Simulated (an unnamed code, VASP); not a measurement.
# ZnS in VASP and in the unnamed code

File INCAR:

```
PREC = Accurate
ENCUT = 500
EDIFF = 1E-6
ISMEAR = 0
SIGMA = 0.0206
LREAL = False
LASPH = True
NELM = 120
ALGO = Normal
ISIF = 2
LWAVE = False
LCHARG = True
GGA = PE
LELF = True
LVHAR = True
NBANDS = 26
GGA_COMPAT = False
```

File KPOINTS:

```
Automatic mesh
0
Gamma
  8 8 5
```

POSCAR

```
ZnS
1.0
    1.8090930000      3.1334370000      0.0000000000
   -1.8090930000      3.1334370000      0.0000000000
    0.0000000000      0.0000000000      5.2691060000
Zn S
2 2
Direct
    0.0000000000      0.0000000000      0.0000000000
    0.0000000000      0.0000000000      0.5000000000
    0.3333000000      0.3334000000      0.2500000000
    0.6666000000      0.6667000000      0.7500000000
```

Input for the unnamed code:

```yaml
crystal:
  lattice:
    - [1.809093, 3.133437, 0.0]
    - [-1.809093, 3.133437, 0.0]
    - [0.0, 0.0, 5.269106]
  atoms:
    - { symbol: Zn, position: [0.0, 0.0, 0.0] }
    - { symbol: Zn, position: [0.0, 0.0, 0.5] }
    - { symbol: S, position: [0.3333, 0.3334, 0.25] }
    - { symbol: S, position: [0.6666, 0.6667, 0.75] }
  symmetry: { tolerance: 0.0003 }
kpoints:
  mp_grid: { grid: [8, 8, 5], shift: [0, 0, 0] }
  band_path:
    path:
      - [0.0, 0.0, 0.0]
      - [0.49999992, -3.2e-07, 0.0]
      - [0.66666635, 0.33333286, 0.0]
      - [0.0, 0.0, 0.0]
      - [0.0, 0.0, 0.5]
      - [0.49999992, -3.2e-07, 0.5]
      - [0.66666635, 0.33333286, 0.5]
      - [0.0, 0.0, 0.5]
    npoints: 7
magnetization:
  spin_polarized: false
scf:
  occupations: { method: gaussian, width: 0.0206 }
  lower_state_search: "off"
  max_iter: 200
hamiltonian:
  pseudopotentials: { kind: paw }
  xc: pbe
basis:
  ecutwfc: 420
  fft_grid_basis: typed
output:
  forces: true
  stress: true
  eigenvalues: true
  bader: true
  populations: true
  elf: true
  write_potential: true
  volumetric_format: npy
  dos:
    e_range: [-12, 8]
    de: 0.05
    projected: { site_lists: { S: [S], Zn: [Zn] } }
checkpoint:
  read: saved_state
```

Alike in both runs: task single point; functional PBE; k mesh 8 × 8 × 5; occupations gaussian, width 0.0206 eV; no spin polarisation.

```csv
,VASP,unnamed code
version,VASP 6.6.1,unnamed code
potentials or method,"VASP PAW PBE potentials, release 64 (Zn, S), cutoff 500 eV",PAW plane waves
valence electrons in the cell,36,36
```

```tsv
	VASP	unnamed code	unnamed code less VASP
gap on the k mesh at the Fermi level (eV)	1.00	1.01	+0.011
pressure (GPa)	14.4	14.2	-0.21
traceless stress, the component that is largest in VASP (GPa)	8.87	8.90	+0.033
```

The functional is the same, so the differences come from potentials, cutoffs and numerics. The unnamed code's warnings: structure snapped to symmetry.
